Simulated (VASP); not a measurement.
TaBe: single point with PBE

The system is TaBe.

```
Ta Be
1.0
     0.00000    3.06673    3.06673
     3.06673    0.00000    3.06673
     3.06673    3.06673    0.00000
Ta Be
2 2
Cartesian
  0.0000 0.0000 0.0000
  1.5334 1.5334 1.5334
  3.0667 3.0667 3.0667
  4.6001 4.6001 4.6001
```

```yaml
Program: VASP 6.6.1
Task: single point
Functional: PBE
Potentials_or_basis: VASP PAW PBE potentials, release 64 (Ta_pv, Be)
Cutoff: 520 eV
k_mesh: 14 × 14 × 14
Occupations: gaussian, width 0.1 eV
Spin: no spin polarisation
```

* Pressure: 0.1 GPa
* Band gap on the k mesh: zero (bands 13 and 14 overlap by 1.07 eV)

Levels at points of the mesh, in eV from the Fermi level:
```tsv
k point	band 10	band 11	band 12	band 13	band 14	band 15	band 16	band 17
(0.00, 0.00, 0.00)	-1.78	-1.63	-1.63	-0.26	-0.26	-0.26	4.87	4.87
(0.50, 0.00, 0.00)	-2.91	-0.99	-0.99	-0.71	2.08	2.08	2.16	3.77
(0.50, 0.50, 0.00)	-2.44	-1.47	-1.47	0.26	0.26	1.31	1.31	3.57
```

It took 2.5 min on 1 thread of Oxide Virtual Turin-like Processor, with other jobs on the host, peak memory 0.22 GiB.

Caveat: spin-orbit coupling is left out, which moves the levels of the heavy elements.
